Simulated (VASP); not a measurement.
Wanted: the native input for a VASP 6.6.1 run.

| Property | Result |
| --- | --- |
| Task | single point |
| Functional | PBEsol |
| Potentials or basis | VASP PAW PBE potentials, release 64 (Ti_sv, O) |
| Cutoff | 520 eV |
| k mesh | 1 × 1 × 1 |
| Occupations | fermi-dirac, width 0.05 eV |
| Spin | no spin polarisation |
| Dipole correction | no |
| Further INCAR settings | LREAL = Auto; ALGO = Normal; EDIFF = 1e-06; NBANDS = 326 |

The structure of Ti24O47 (a cell with a defect) lies in POSCAR:

```
Ti24O47
1.0
    9.1828280000      0.0000000000      0.0000000000
    0.0000000000      9.1828280000      0.0000000000
    0.0000000000      0.0000000000      8.8166120000
Ti O
24 47
Direct
    0.0012900000      0.9996700000      0.9997200000
    0.9983000000      0.9984900000      0.3228000000
    0.9995200000      0.9992900000      0.6764600000
    0.0005200000      0.4976000000      0.9985800000
    0.9987000000      0.5003600000      0.3323000000
    0.0003300000      0.4991300000      0.6650100000
    0.5008000000      0.9966500000      0.0000100000
    0.4982800000      0.0006300000      0.3334800000
    0.5005000000      0.9993500000      0.6662800000
    0.5121400000      0.5106300000      0.9997200000
    0.4936600000      0.4939200000      0.3022900000
    0.4919100000      0.4920400000      0.6975100000
    0.2511100000      0.2505300000      0.1627200000
    0.2438900000      0.2447800000      0.4982600000
    0.2515500000      0.2480500000      0.8355500000
    0.2474500000      0.7503500000      0.1658900000
    0.2329600000      0.7679200000      0.4994400000
    0.2479300000      0.7506100000      0.8328100000
    0.7507800000      0.2465800000      0.1659100000
    0.7683300000      0.2328600000      0.4995500000
    0.7516200000      0.2471800000      0.8332700000
    0.7556400000      0.7546300000      0.1697000000
    0.7411400000      0.7422800000      0.5006000000
    0.7569600000      0.7536000000      0.8299800000
    0.1507300000      0.1498000000      0.9997900000
    0.1505400000      0.1501300000      0.3333100000
    0.1503200000      0.1498700000      0.6658100000
    0.1525600000      0.6518900000      0.9993900000
    0.1607600000      0.6460400000      0.3378200000
    0.1611600000      0.6456700000      0.6612900000
    0.6523700000      0.1523000000      0.9992400000
    0.6467900000      0.1600200000      0.3380900000
    0.6467000000      0.1602000000      0.6613400000
    0.6561200000      0.6549500000      0.0001600000
    0.6542300000      0.6538400000      0.3260700000
    0.6541000000      0.6541800000      0.6731800000
    0.3464800000      0.3457600000      0.9991800000
    0.3461600000      0.3461000000      0.3306900000
    0.3458200000      0.3458800000      0.6693500000
    0.3480000000      0.8468900000      0.9997600000
    0.3534300000      0.8397700000      0.3372700000
    0.3534600000      0.8397100000      0.6620700000
    0.8468600000      0.3479600000      0.0000000000
    0.8402400000      0.3530800000      0.3371000000
    0.8402600000      0.3530400000      0.6620700000
    0.8514700000      0.8513000000      0.9996500000
    0.8494700000      0.8494200000      0.3352100000
    0.8493500000      0.8489200000      0.6642200000
    0.0954800000      0.3999200000      0.1673300000
    0.0953600000      0.3985800000      0.4998100000
    0.0953200000      0.3995700000      0.8320300000
    0.1014300000      0.9004200000      0.1683400000
    0.0969200000      0.9041400000      0.4997200000
    0.0995300000      0.8983400000      0.8309400000
    0.5997700000      0.3967800000      0.1604100000
    0.6023600000      0.3991600000      0.8392900000
    0.6005400000      0.9052700000      0.1668400000
    0.6003100000      0.9033300000      0.4994800000
    0.6002800000      0.9048000000      0.8327800000
    0.4005600000      0.0952500000      0.1671800000
    0.3990500000      0.0951700000      0.5000400000
    0.4002300000      0.0946800000      0.8319300000
    0.3976000000      0.5997300000      0.1590200000
    0.5052600000      0.5051600000      0.5001800000
    0.3998700000      0.6020000000      0.8406400000
    0.9011100000      0.1010700000      0.1672200000
    0.9045500000      0.0966700000      0.4998900000
    0.8992300000      0.0991700000      0.8317800000
    0.9059200000      0.6003400000      0.1667200000
    0.9037100000      0.6000400000      0.4997000000
    0.9056500000      0.5998200000      0.8327500000
```

The input as run:

INCAR

```
PREC = Accurate
ENCUT = 520
EDIFF = 1E-6
ISMEAR = -1
SIGMA = 0.05
LREAL = Auto
LASPH = True
NELM = 120
ALGO = Normal
ISIF = 2
LWAVE = False
LCHARG = False
GGA = PS
NBANDS = 326
GGA_COMPAT = False
```

KPOINTS

```
Automatic mesh
0
Gamma
  1 1 1
```

Potentials or basis: VASP PAW PBE potentials, release 64 (Ti_sv, O).

The run is started by

```console
$ cat potpaw_PBE.64/Ti_sv/POTCAR potpaw_PBE.64/O/POTCAR > POTCAR
$ mpirun -np 1 vasp_gam > vasp.out
```

It gave:

```json
{
 "Pressure": "4.4 GPa",
 "Largest force": "0.223 eV/Å"
}
```

Caveat: the k points lie up to 0.71 Å⁻¹ apart; the PAW data sets were made with another functional, which shifts forces and pressure a little.

It took 14 min on 1 thread of Oxide Virtual Turin-like Processor (shared host), peak memory 0.66 GiB.
